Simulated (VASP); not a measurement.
# Be2ZnSO3 (P4mm) in VASP: single point with PBE

Aim: the single point of Be2ZnSO3 with PBE.

Everything below comes from runs of VASP 6.6.1. Logs are shortened: lines on timing, memory, paths and dates and some standing lists are left out, and cuts for length are marked.

## 1. The cell of the first run

The structure is tetragonal, space group P4mm (No. 99). Conventional cell: a = 3.694 Å, b = 3.694 Å, c = 6.189 Å, α = 90.00°, β = 90.00°, γ = 90.00°. Be (site symmetry 2mm) has 3 O at 1.57 to 1.91 Å within 2.1 Å. Zn (site symmetry 4mm) has 1 S at 2.42 Å and 4 Be at 2.67 Å and 8 O at 2.97 to 3.27 Å within 3.3 Å. Within 2.5 Å of S (site symmetry 4mm) lie 4 O at 1.87 Å and 1 Zn at 2.42 Å. Within 2.1 Å of O (site symmetry 2mm) lie 1 Be at 1.57 Å and 2 S at 1.87 Å. O (site symmetry 4mm) has 4 Be at 1.91 Å within 2.5 Å.

The cell was generated, and may not be a known phase.

## 2. Single point, PBE

INCAR reads:

```
SYSTEM = Be2ZnSO3
ALGO = Normal
EDIFF = 1E-6
ENCUT = 600
GGA = PE
GGA_COMPAT = .FALSE.
ISIF = 2
ISMEAR = 0
LASPH = .TRUE.
LCHARG = .FALSE.
LREAL = .FALSE.
LWAVE = .FALSE.
NBANDS = 29
NELM = 120
PREC = Accurate
SIGMA = 0.2
```

KPOINTS reads:

```
k-points
0
G
  5 5 3
  0 0 0
```

POSCAR reads:

```
Be2ZnSO3
1.0
    3.6937482462      0.0000000000      0.0000000000
    0.0000000000      3.6937482462      0.0000000000
    0.0000000000      0.0000000000      6.1893825473
Be Zn S O
2 1 1 3
Direct
    0.5000000000      0.0000000000      0.1131143447
    0.0000000000      0.5000000000      0.1131143447
    0.0000000000      0.0000000000      0.8021250554
    0.0000000000      0.0000000000      0.4116695354
    0.5000000000      0.0000000000      0.3662122017
    0.0000000000      0.5000000000      0.3662122017
    0.5000000000      0.5000000000      0.0318163064
```

Potentials or basis: VASP PAW PBE potentials, release 64 (Be, Zn, S, O).

Launch:

```console
cat potpaw_PBE.64/Be/POTCAR potpaw_PBE.64/Zn/POTCAR potpaw_PBE.64/S/POTCAR potpaw_PBE.64/O/POTCAR > POTCAR
mpirun -np 1 vasp_std > vasp.out
```

OUTCAR:

```text
SYSTEM = Be2ZnSO3
   EDIFF = 1E-6
   ENCUT = 600
   GGA = PE
   ISIF = 2
   ISMEAR = 0
   LASPH = .TRUE.
   LREAL = .FALSE.
   NELM = 120
   PREC = Accurate

 ion  position               nearest neighbor table
   1  0.500  0.000  0.113-   5 1.57   7 1.91   7 1.91   3 2.67   3 2.67
   2  0.000  0.500  0.113-   6 1.57   7 1.91   7 1.91   3 2.67   3 2.67
   3  0.000  0.000  0.802-   4 2.42   2 2.67   1 2.67   2 2.67   1 2.67
   4  0.000  0.000  0.412-   5 1.87   6 1.87   6 1.87   5 1.87   3 2.42
   5  0.500  0.000  0.366-   1 1.57   4 1.87   4 1.87
   6  0.000  0.500  0.366-   2 1.57   4 1.87   4 1.87
   7  0.500  0.500  0.032-   1 1.91   2 1.91   1 1.91   2 1.91

  LATTYP: Found a simple tetragonal cell.
 ALAT       =     3.6937482462
 C/A-ratio  =     1.6756373566

  Lattice vectors:

 A1 = (   3.6937482462,   0.0000000000,   0.0000000000)
 A2 = (   0.0000000000,   3.6937482462,   0.0000000000)
 A3 = (   0.0000000000,   0.0000000000,   6.1893825473)

Analysis of symmetry for initial positions (statically):
=====================================================================
 Subroutine PRICEL returns:
 Original cell was already a primitive cell.

 Routine SETGRP: Setting up the symmetry group for a
 simple tetragonal supercell.

 Subroutine GETGRP returns: Found  8 space group operations
 (whereof  8 operations were pure point group operations)
 out of a pool of 16 trial point group operations.

The static configuration has the point symmetry C_4v.

Analysis of symmetry for dynamics (positions and initial velocities):
=====================================================================
 Subroutine PRICEL returns:
 Original cell was already a primitive cell.

 Routine SETGRP: Setting up the symmetry group for a
 simple tetragonal supercell.

 Subroutine GETGRP returns: Found  8 space group operations
 (whereof  8 operations were pure point group operations)
 out of a pool of 16 trial point group operations.

The dynamic configuration has the point symmetry C_4v.

 Subroutine INISYM returns: Found  8 space group operations
 (whereof  8 operations are pure point group operations),
 and found     1 'primitive' translations

----------------------------------------------------------------------------------------

                                     Primitive cell

[... 89 lines left out ...]
   EDIFFG = 0.1E-04   stopping-criterion for IOM
   NSW    =      0    number of steps for IOM
   IBRION =     -1    ionic relax: 0-MD 1-quasi-New 2-CG
   NFREE  =      0    steps in history (QN), initial steepest desc. (CG)
   ISIF   =      2    stress and relaxation
   ISYM   =      2    0-nonsym 1-usesym 2-fastsym
   POTIM  = 0.5000    time-step for ionic-motion
   TEBEG  =    0.0;   TEEND  =   0.0 temperature during run
   PSTRESS=    0.0 pullay stress
   NELECT =      40.0000    total number of electrons
   NUPDOWN=      -1.0000    fix difference up-down
   EMIN   =  10.00;   EMAX   =-10.00  energy-range for DOS
   EFERMI =   0.00;   METHOD = LEGACY
   ISMEAR =     0;   SIGMA  =   0.20  broadening in eV -4-tet -1-fermi 0-gaus
   EFERMI_NEDOS =   21; number of points for ismear=-14 and -15
   IALGO  =     38    algorithm
   IMIX   =      4    mixing-type and parameters
     AMIX     =   0.40;   BMIX     =  1.00
     AMIX_MAG =   1.60;   BMIX_MAG =  1.00
  volume/ion in A,a.u.               =      12.06        81.41
  Fermi-wavevector in a.u.,A,eV,Ry     =   1.276147  2.411569 22.157800  1.628552
  Thomas-Fermi vector in A             =   2.408820
   LORBIT       =      0    0 simple, 1 ext, 2 COOP (PROOUT), +10 PAW based schemes
   GGA     = PE    functional components
   LHFCALC =     F    Hartree Fock is set to
   AEXX    =    0.0000 exact exchange contribution
   IVDW    =     0    specifies the selected vdW correction
   LEPSILON=     F    determine dielectric tensor
   LRPA    =     F    only Hartree local field effects (RPA)
 non-spin polarized calculation
 Gauss-broadening in eV      SIGMA  =   0.20
  energy-cutoff  :      600.00
  volume of cell :       84.45
 maximum number of plane-waves:      2857
 NGX is ok and might be reduce to    30

 number of electron      39.9999991 magnetization

 Free energy of the ion-electron system (eV)
  ---------------------------------------------------
  ext. energy  EPLUGINS =         0.00000000
  ---------------------------------------------------
  free energy    TOTEN  =       -32.15968916 eV

  energy without entropy =      -32.15967938  energy(sigma->0) =      -32.15968427

 E-fermi :   4.0445     XC(G=0):  -9.8693

 val. band max:        3.4818571747   @ k =   0.4000   0.4000   0.3333
 cond. band min:       4.5793473831   @ k =   0.4000   0.0000   0.0000
 fundamental gap:      1.0974902085
 Fermi energy:         4.0444734841

 k-point     1 :       0.0000    0.0000    0.0000
  band No.  band energies     occupation
      1     -17.8636      2.00000
      2     -14.7262      2.00000
      3     -14.6861      2.00000
      4      -6.9116      2.00000
      5      -5.6243      2.00000
      6      -5.6243      2.00000
[... 373 lines left out ...]
     28      10.9739      0.00000
     29      13.1035      0.00000

------------------------ aborting loop because EDIFF is reached ----------------------------------------

  FORCE on cell =-STRESS in cart. coord.  units (eV):
  Direction    XX          YY          ZZ          XY          YZ          ZX
  --------------------------------------------------------------------------------------
  -------------------------------------------------------------------------------------
  Total       -0.0441605     -0.0441605      0.0280747      0.0000000      0.0000000      0.0000000
  in kB       -0.8378421     -0.8378421      0.5326529      0.0000000      0.0000000      0.0000000
  external PRESSURE =      -0.3810105 kB  Pullay stress =       0.0000000 kB

 VOLUME and BASIS-vectors are now :
 -----------------------------------------------------------------------------
  energy-cutoff  :      600.00
  volume of cell :       84.45
      direct lattice vectors                 reciprocal lattice vectors
     3.693748246  0.000000000  0.000000000     0.270727709  0.000000000  0.000000000
     0.000000000  3.693748246  0.000000000     0.000000000  0.270727709  0.000000000
     0.000000000  0.000000000  6.189382547     0.000000000  0.000000000  0.161567005

 POSITION                                       TOTAL-FORCE (eV/Angst)
 -----------------------------------------------------------------------------------
      1.84687      0.00000      0.70011         0.000000     -0.000000     -0.037359
      0.00000      1.84687      0.70011        -0.000000     -0.000000     -0.037359
      0.00000      0.00000      4.96466        -0.000000     -0.000000      0.003965
      0.00000      0.00000      2.54798        -0.000000     -0.000000     -0.024534
      1.84687      0.00000      2.26663        -0.000000     -0.000000      0.060175
      0.00000      1.84687      2.26663        -0.000000     -0.000000      0.060175
      1.84687      1.84687      0.19692        -0.000000      0.000000     -0.025062
 -----------------------------------------------------------------------------------
    total drift:                                0.000000     -0.000000      0.000354

  FREE ENERGIE OF THE ION-ELECTRON SYSTEM (eV)
  ---------------------------------------------------
  free  energy   TOTEN  =       -32.1596891588 eV

  energy  without entropy=      -32.1596793821  energy(sigma->0) =      -32.15968427
```

OSZICAR:

```text
N       E                     dE             d eps       ncg     rms          rms(c)
DAV:   1     0.370659719651E+03    0.37066E+03   -0.20809E+04   696   0.165E+03
DAV:   2     0.120643245760E+02   -0.35860E+03   -0.33751E+03   749   0.404E+02
DAV:   3    -0.357606226895E+02   -0.47825E+02   -0.46956E+02   823   0.145E+02
DAV:   4    -0.372624508808E+02   -0.15018E+01   -0.14928E+01   880   0.262E+01
DAV:   5    -0.372825579867E+02   -0.20107E-01   -0.20099E-01   853   0.314E+00    0.269E+01
DAV:   6    -0.322010185765E+02    0.50815E+01   -0.16934E+01  1073   0.503E+01    0.172E+01
DAV:   7    -0.322146492209E+02   -0.13631E-01   -0.28586E+00   796   0.120E+01    0.954E+00
DAV:   8    -0.321782599363E+02    0.36389E-01   -0.56014E-01   996   0.653E+00    0.102E+00
DAV:   9    -0.321582252712E+02    0.20035E-01   -0.10552E-01   816   0.238E+00    0.693E-01
DAV:  10    -0.321589423859E+02   -0.71711E-03   -0.12630E-02   802   0.667E-01    0.472E-01
DAV:  11    -0.321595546409E+02   -0.61226E-03   -0.12361E-03   802   0.244E-01    0.763E-02
DAV:  12    -0.321596369804E+02   -0.82339E-04   -0.12166E-04   796   0.728E-02    0.337E-02
DAV:  13    -0.321596789573E+02   -0.41977E-04   -0.45519E-05   779   0.384E-02    0.860E-03
DAV:  14    -0.321596882024E+02   -0.92450E-05   -0.11191E-05   804   0.223E-02    0.704E-03
DAV:  15    -0.321596891588E+02   -0.95645E-06   -0.13931E-06   650   0.108E-02
   1 F= -.32159689E+02 E0= -.32159684E+02  d E =-.977675E-05
```

Run time: 38 s. Hardware: 1 thread of Intel Xeon (Emerald Rapids), shared host; peak memory 0.21 GiB.

Results:

```yaml
Free_energy: -32.1597 eV
Pressure: 0.0 GPa
Largest_force: 0.060 eV/Å
Band_gap_on_the_k_mesh: 1.10 eV (least direct gap 1.48 eV)
```

Forces on the atoms (eV/Å):
```
Be   0.000  0.000 -0.037
Be   0.000  0.000 -0.037
Zn   0.000  0.000  0.004
S    0.000  0.000 -0.025
O    0.000  0.000  0.060
O    0.000  0.000  0.060
O    0.000  0.000 -0.025
```
